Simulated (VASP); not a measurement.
# BaNa2V2CoO8 (P-3m1) in VASP: relaxation of the atoms with PBE

Aim: the relaxation of the atoms of BaNa2V2CoO8 with PBE.

All numbers are computed with VASP 6.6.1; they aren't measurements. Logs are shortened: lines on timing, memory, paths and dates and some standing lists are left out, and cuts for length are marked.

### 1 The cell of the first run

The structure is trigonal, space group P-3m1 (No. 164). The conventional cell has a = 5.549 Å, b = 5.549 Å, c = 7.074 Å, α = 90.00°, β = 90.00°, γ = 120.00°. Na (site symmetry 3m) has 10 O at 2.35 to 2.92 Å and 1 V at 3.04 Å within 3.1 Å. Ba (site symmetry -3m) has 12 O at 2.78 to 3.20 Å and 2 Co at 3.54 Å and 6 V at 3.61 Å within 3.7 Å. Within 2.2 Å of V (site symmetry 3m) lie 4 O at 1.68 to 1.69 Å. Within 2.7 Å of Co (site symmetry -3m) lie 6 O at 2.07 Å. O (site symmetry 3m) has 1 V at 1.68 Å within 2.2 Å. Within 2.2 Å of O (site symmetry m) lie 1 V at 1.69 Å and 1 Co at 2.07 Å.

### 2 Relaxation of the atoms, PBE, collinear spin, ferromagnetic start

File INCAR:

```
SYSTEM = BaNa2V2CoO8
PREC = Accurate
ENCUT = 520
EDIFF = 1E-7
ISMEAR = -1
SIGMA = 0.02
LREAL = .FALSE.
LASPH = .TRUE.
NELM = 150
ALGO = Normal
ISIF = 2
LWAVE = .FALSE.
LCHARG = .FALSE.
ISPIN = 2
MAGMOM = 0 0 0 0 0 3 0 0 0 0 0 0 0 0
LORBIT = 11
LMAXMIX = 4
GGA = PE
IBRION = 2
NSW = 80
EDIFFG = -0.02
KPAR = 4
```

File KPOINTS:

```
Automatic mesh
0
G
  4 4 3
  0 0 0
```

File POSCAR:

```
BaNa2V2CoO8
1.0
    5.5489000000      0.0000000000      0.0000000000
   -2.7744500000      4.8054883631      0.0000000000
    0.0000000000      0.0000000000      7.0741000000
Na Ba V Co O
2 1 2 1 8
Direct
    0.6666666667      0.3333333333      0.6659000000
    0.3333333333      0.6666666667      0.3341000000
    0.0000000000      0.0000000000      0.0000000000
    0.3333333333      0.6666666667      0.7642000000
    0.6666666667      0.3333333333      0.2358000000
    0.0000000000      0.0000000000      0.5000000000
    0.6666666667      0.3333333333      0.9981000000
    0.3333333333      0.6666666667      0.0019000000
    0.3380000000      0.1690000000      0.3193000000
    0.8310000000      0.1690000000      0.3193000000
    0.8310000000      0.6620000000      0.3193000000
    0.1690000000      0.3380000000      0.6807000000
    0.1690000000      0.8310000000      0.6807000000
    0.6620000000      0.8310000000      0.6807000000
```

Potentials or basis: VASP PAW PBE potentials, release 64 (Na_pv, Ba_sv, V_sv, Co, O).

Started as:

```sh
cat potpaw_PBE.64/Na_pv/POTCAR potpaw_PBE.64/Ba_sv/POTCAR potpaw_PBE.64/V_sv/POTCAR potpaw_PBE.64/Co/POTCAR potpaw_PBE.64/O/POTCAR > POTCAR
mpirun -np 4 vasp_std > vasp.out
```

OUTCAR:

```text
SYSTEM = BaNa2V2CoO8
   PREC = Accurate
   ENCUT = 520
   EDIFF = 1E-7
   ISMEAR = -1
   LREAL = .FALSE.
   LASPH = .TRUE.
   NELM = 150
   ISIF = 2
   ISPIN = 2
   LORBIT = 11
   GGA = PE
   IBRION = 2
   NSW = 80
   EDIFFG = -0.02

 ion  position               nearest neighbor table
   1  0.667  0.333  0.666-   7 2.35
   2  0.333  0.667  0.334-   8 2.35
   3  0.000  0.000  0.000-  10 2.78  13 2.78   9 2.78  14 2.78  11 2.78  12 2.78   7 3.20   8 3.20
                             7 3.20   8 3.20   7 3.20   8 3.20   6 3.54   6 3.54   4 3.61   5 3.61
   4  0.333  0.667  0.764-   8 1.68  13 1.69  14 1.69  12 1.69   3 3.61   3 3.61   3 3.61
   5  0.667  0.333  0.236-   7 1.68  10 1.69   9 1.69  11 1.69   3 3.61   3 3.61   3 3.61
   6  0.000  0.000  0.500-  10 2.07  13 2.07   9 2.07  14 2.07  11 2.07  12 2.07   3 3.54   3 3.54

   7  0.667  0.333  0.998-   5 1.68   1 2.35   3 3.20   3 3.20   3 3.20
   8  0.333  0.667  0.002-   4 1.68   2 2.35   3 3.20   3 3.20   3 3.20
   9  0.338  0.169  0.319-   5 1.69   6 2.07   3 2.78
  10  0.831  0.169  0.319-   5 1.69   6 2.07   3 2.78
  11  0.831  0.662  0.319-   5 1.69   6 2.07   3 2.78
  12  0.169  0.338  0.681-   4 1.69   6 2.07   3 2.78
  13  0.169  0.831  0.681-   4 1.69   6 2.07   3 2.78
  14  0.662  0.831  0.681-   4 1.69   6 2.07   3 2.78

  LATTYP: Found a hexagonal cell.
 ALAT       =     5.5489000000
 C/A-ratio  =     1.2748652886

  Lattice vectors:

 A1 = (   5.5489000000,   0.0000000000,   0.0000000000)
 A2 = (  -2.7744500000,   4.8054883631,   0.0000000000)
 A3 = (   0.0000000000,   0.0000000000,   7.0741000000)

Analysis of symmetry for initial positions (statically):
=====================================================================
 Subroutine PRICEL returns:
 Original cell was already a primitive cell.

 Routine SETGRP: Setting up the symmetry group for a
 hexagonal supercell.

 Subroutine GETGRP returns: Found 12 space group operations
 (whereof 12 operations were pure point group operations)
 out of a pool of 24 trial point group operations.

The static configuration has the point symmetry D_3d.

Analysis of symmetry for dynamics (positions and initial velocities):
=====================================================================
 Subroutine PRICEL returns:
 Original cell was already a primitive cell.

 Routine SETGRP: Setting up the symmetry group for a
 hexagonal supercell.

 Subroutine GETGRP returns: Found 12 space group operations
 (whereof 12 operations were pure point group operations)
 out of a pool of 24 trial point group operations.

The dynamic configuration has the point symmetry D_3d.

Analysis of structural, dynamic, and magnetic symmetry:
=====================================================================
 Subroutine PRICEL returns:
 Original cell was already a primitive cell.

 Routine SETGRP: Setting up the symmetry group for a
 hexagonal supercell.

 Subroutine GETGRP returns: Found 12 space group operations
 (whereof 12 operations were pure point group operations)
 out of a pool of 24 trial point group operations.

The overall configuration has the point symmetry D_3d.

 Subroutine INISYM returns: Found 12 space group operations
 (whereof 12 operations are pure point group operations),
 and found     1 'primitive' translations

----------------------------------------------------------------------------------------

                                     Primitive cell

  volume of cell :     188.6321

  direct lattice vectors                    reciprocal lattice vectors
     5.548900000  0.000000000  0.000000000     0.180215899  0.104047698  0.000000000
    -2.774450000  4.805488363  0.000000000     0.000000000  0.208095395  0.000000000
     0.000000000  0.000000000  7.074100000     0.000000000  0.000000000  0.141360738

  length of vectors
     5.548900000  5.548900000  7.074100000     0.208095395  0.208095395  0.141360738

  position of ions in fractional coordinates (direct lattice)
     0.666666667  0.333333333  0.665900000
     0.333333333  0.666666667  0.334100000
     0.000000000  0.000000000  0.000000000
     0.333333333  0.666666667  0.764200000
[... 98 lines left out ...]
   ISMEAR =    -1;   SIGMA  =   0.02  broadening in eV -4-tet -1-fermi 0-gaus
   EFERMI_NEDOS =   21; number of points for ismear=-14 and -15
   IALGO  =     38    algorithm
   IMIX   =      4    mixing-type and parameters
     AMIX     =   0.40;   BMIX     =  1.00
     AMIX_MAG =   1.60;   BMIX_MAG =  1.00
  volume/ion in A,a.u.               =      13.47        90.93
  Fermi-wavevector in a.u.,A,eV,Ry     =   1.355182  2.560922 24.987339  1.836518
  Thomas-Fermi vector in A             =   2.482291
   LORBIT       =     11    0 simple, 1 ext, 2 COOP (PROOUT), +10 PAW based schemes
   GGA     = PE    functional components
   LHFCALC =     F    Hartree Fock is set to
   AEXX    =    0.0000 exact exchange contribution
   IVDW    =     0    specifies the selected vdW correction
   LEPSILON=     F    determine dielectric tensor
   LRPA    =     F    only Hartree local field effects (RPA)
 conjugate gradient relaxation of ions
 spin polarized calculation
  energy-cutoff  :      520.00
  volume of cell :      188.63
 maximum number of plane-waves:      5109
 NGX is ok and might be reduce to    42
   NGX = 21   NGY = 21   NGZ = 27

--------------------------------------- Ionic step        1  -------------------------------------------

 number of electron     107.0000024 magnetization       2.9999927

 Free energy of the ion-electron system (eV)
  ---------------------------------------------------
  ext. energy  EPLUGINS =         0.00000000
  ---------------------------------------------------
  free energy    TOTEN  =      -100.18196503 eV

  energy without entropy =     -100.17179728  energy(sigma->0) =     -100.17688116

 E-fermi :   3.4687     XC(G=0):  -9.9880

 val. band max:        3.4532067569   @ k =   0.2500   0.0000   0.0000
 cond. band min:       3.4753810948   @ k =   0.2500   0.2500   0.3333
 fundamental gap:      0.0221743380
 Fermi energy:         3.4687186245

 spin component 1

 k-point     1 :       0.0000    0.0000    0.0000
  band No.  band energies     occupation
      1     -61.5927      1.00000
      2     -61.5927      1.00000
      3     -35.6513      1.00000
      4     -35.6513      1.00000
      5     -35.6510      1.00000
      6     -35.6510      1.00000
[... 1216 lines left out ...]
     64       7.7368      0.00000
     65       7.7891      0.00000
 [bands above 65 left out]

------------------------ aborting loop because EDIFF is reached ----------------------------------------

  FORCE on cell =-STRESS in cart. coord.  units (eV):
  Direction    XX          YY          ZZ          XY          YZ          ZX
  --------------------------------------------------------------------------------------
  -------------------------------------------------------------------------------------
  Total        8.6549800      8.6549800      6.3802747      0.0000000      0.0000000      0.0000000
  in kB       73.5124721     73.5124721     54.1918945      0.0000000      0.0000000      0.0000000
  external PRESSURE =      67.0722796 kB  Pullay stress =       0.0000000 kB
[... 125 lines left out ...]
  FREE ENERGIE OF THE ION-ELECTRON SYSTEM (eV)
  ---------------------------------------------------
  free  energy   TOTEN  =      -100.4244552515 eV

  energy  without entropy=     -100.4142349657  energy(sigma->0) =     -100.41934511

[... ionic steps 4 to 14 ...]

--------------------------------------- Ionic step       15  -------------------------------------------

 number of electron     107.0000000 magnetization       3.0000003

------------------------ aborting loop because EDIFF is reached ----------------------------------------
[... 91 lines left out ...]
--------------------------------------- Ionic step       17  -------------------------------------------

 number of electron     107.0000000 magnetization       3.0000003

 Free energy of the ion-electron system (eV)
  ---------------------------------------------------
  ext. energy  EPLUGINS =         0.00000000
  ---------------------------------------------------
  free energy    TOTEN  =      -100.45031917 eV

  energy without entropy =     -100.43980271  energy(sigma->0) =     -100.44506094

 E-fermi :   3.5034     XC(G=0): -10.0139

 val. band max:        3.4899778026   @ k =   0.5000   0.0000   0.3333
 cond. band min:       3.5045330017   @ k =   0.2500   0.2500   0.3333
 fundamental gap:      0.0145551991
 Fermi energy:         3.5034056170

 spin component 1

 k-point     1 :       0.0000    0.0000    0.0000
  band No.  band energies     occupation
      1     -61.7825      1.00000
      2     -61.7825      1.00000
      3     -35.7703      1.00000
      4     -35.7703      1.00000
      5     -35.7700      1.00000
      6     -35.7700      1.00000
[... 1216 lines left out ...]
     64       7.4189      0.00000
     65       7.4889      0.00000
 [bands above 65 left out]

------------------------ aborting loop because EDIFF is reached ----------------------------------------

  FORCE on cell =-STRESS in cart. coord.  units (eV):
  Direction    XX          YY          ZZ          XY          YZ          ZX
  --------------------------------------------------------------------------------------
  -------------------------------------------------------------------------------------
  Total        2.9301098      2.9301098      1.0212115      0.0000000     -0.0000000      0.0000000
  in kB       24.8873610     24.8873610      8.6738251      0.0000000     -0.0000000      0.0000000
  external PRESSURE =      19.4828491 kB  Pullay stress =       0.0000000 kB
[... 29 lines left out ...]
  FREE ENERGIE OF THE ION-ELECTRON SYSTEM (eV)
  ---------------------------------------------------
  free  energy   TOTEN  =      -100.4503191712 eV

  energy  without entropy=     -100.4398027116  energy(sigma->0) =     -100.44506094

 reached required accuracy - stopping structural energy minimisation

 total charge

# of ion       s       p       d       tot
------------------------------------------
    1        0.035   5.975   0.000   6.010
    2        0.035   5.975   0.000   6.010
    3        1.994   5.636   0.240   7.870
    4        2.403   6.452   3.310  12.165
    5        2.403   6.452   3.310  12.165
    6        0.314   0.431   7.097   7.842
    7        1.579   3.409   0.000   4.988
    8        1.579   3.409   0.000   4.988
    9        1.573   3.450   0.000   5.023
   10        1.573   3.450   0.000   5.023
   11        1.573   3.450   0.000   5.023
   12        1.573   3.450   0.000   5.023
   13        1.573   3.450   0.000   5.023
   14        1.573   3.450   0.000   5.023
--------------------------------------------------
tot         19.781  58.442  13.957  92.179

 magnetization (x)

# of ion       s       p       d       tot
------------------------------------------
    1       -0.000  -0.000   0.000  -0.000
    2       -0.000  -0.000   0.000  -0.000
    3       -0.000   0.000   0.001   0.001
    4        0.009   0.000   0.049   0.057
    5        0.009   0.000   0.049   0.057
    6        0.007   0.007   2.518   2.532
    7       -0.000  -0.003   0.000  -0.003
    8       -0.000  -0.003   0.000  -0.003
    9        0.007   0.046   0.000   0.053
   10        0.007   0.046   0.000   0.053
   11        0.007   0.046   0.000   0.053
   12        0.007   0.046   0.000   0.053
   13        0.007   0.046   0.000   0.053
   14        0.007   0.046   0.000   0.053
--------------------------------------------------
tot          0.068   0.279   2.615   2.962
```

Run time: 20 min. Hardware: 4 MPI ranks of Intel Xeon Platinum 8488C (Sapphire Rapids), shared host; peak memory 0.5 GiB.

Results:

- Free energy: -100.4503 eV
- Energy gained by relaxing: 19.2 meV/atom
- Ionic steps: 17
- Pressure after relaxing: 1.9 GPa
- Largest force after relaxing: 0.017 eV/Å
- Band gap on the k mesh: zero (filled and empty bands overlap)
- Net moment: 3.00 μB per cell
- Site moments: Na -0.00; Ba +0.00; V +0.06; Co +2.53; O -0.00, +0.05 (each value once) μB
- Valence electrons inside the program's atomic spheres: Na 6.01; Ba 7.87; V 12.16; Co 7.84; O 4.99, 5.02 (each value once)

Forces on the atoms (eV/Å):
```
Na   0.000  0.000  0.000
Na   0.000  0.000  0.000
Ba   0.000  0.000  0.000
V    0.000  0.000  0.017
V    0.000  0.000 -0.017
Co   0.000  0.000  0.000
O    0.000  0.000 -0.010
O    0.000  0.000  0.010
O   -0.006 -0.004 -0.004
O    0.006 -0.004 -0.004
O    0.000  0.007 -0.004
O    0.000 -0.007  0.004
O   -0.006  0.004  0.004
O    0.006  0.004  0.004
```

Stress tensor (GPa, compression positive):
```
2.49 0.00 0.00
0.00 2.49 0.00
0.00 0.00 0.87
```

Step by step:
| step | energy change (eV) | largest force (eV/Å) | pressure (GPa) |
| --- | --- | --- | --- |
| 1 | 0.0000 | 1.8269 | 6.71 |
| 2 | 0.1636 | 2.2931 | -1.13 |
| 3 | -0.2425 | 0.7334 | 2.79 |
| 4 | -0.2116 | 1.4419 | 1.39 |
| 5 | -0.2564 | 0.1653 | 2.24 |
| 6 | -0.2622 | 0.0957 | 2.17 |
| 7 | -0.2653 | 0.0954 | 2.06 |
| 8 | -0.2653 | 0.0933 | 2.08 |
| 9 | -0.2661 | 0.0793 | 2.04 |
| 10 | -0.2677 | 0.0385 | 1.92 |
| 11 | -0.2670 | 0.0922 | 1.73 |
| 12 | -0.2680 | 0.0535 | 1.86 |
| 13 | -0.2679 | 0.1167 | 2.03 |
| 14 | -0.2682 | 0.0234 | 1.94 |
| 15 | -0.2682 | 0.0532 | 1.99 |
| 16 | -0.2683 | 0.0226 | 1.96 |
| 17 | -0.2684 | 0.0171 | 1.95 |

Final structure:
```cif
data_structure
_symmetry_space_group_name_H-M 'P 1'
_symmetry_Int_Tables_number 1
_cell_length_a 5.5489
_cell_length_b 5.5489
_cell_length_c 7.0741
_cell_angle_alpha 90.000
_cell_angle_beta 90.000
_cell_angle_gamma 120.000
_cell_volume 188.63
loop_
_atom_site_label
_atom_site_type_symbol
_atom_site_fract_x
_atom_site_fract_y
_atom_site_fract_z
_atom_site_occupancy
Na1 Na 0.66667 0.33333 0.66054 1
Na2 Na 0.33333 0.66667 0.33946 1
Ba1 Ba 0.00000 0.00000 0.00000 1
V1 V 0.33333 0.66667 0.76762 1
V2 V 0.66667 0.33333 0.23238 1
Co1 Co 0.00000 0.00000 0.50000 1
O1 O 0.66667 0.33333 0.99055 1
O2 O 0.33333 0.66667 0.00945 1
O3 O 0.33333 0.16666 0.32368 1
O4 O 0.83334 0.16666 0.32368 1
O5 O 0.83334 0.66667 0.32368 1
O6 O 0.16666 0.33333 0.67632 1
O7 O 0.16666 0.83334 0.67632 1
O8 O 0.66667 0.83334 0.67632 1
```

Caveat: spin-orbit coupling is left out, which moves the levels of the heavy elements; a cell with one magnetic atom can't hold antiferromagnetic order, which such compounds often take; semilocal functionals often make such compounds metallic where correlation or magnetic order opens a gap, which also shifts bond lengths. With open d or f shells a metallic result of PBE can be an artefact of self-interaction; +U or a hybrid may open a gap.
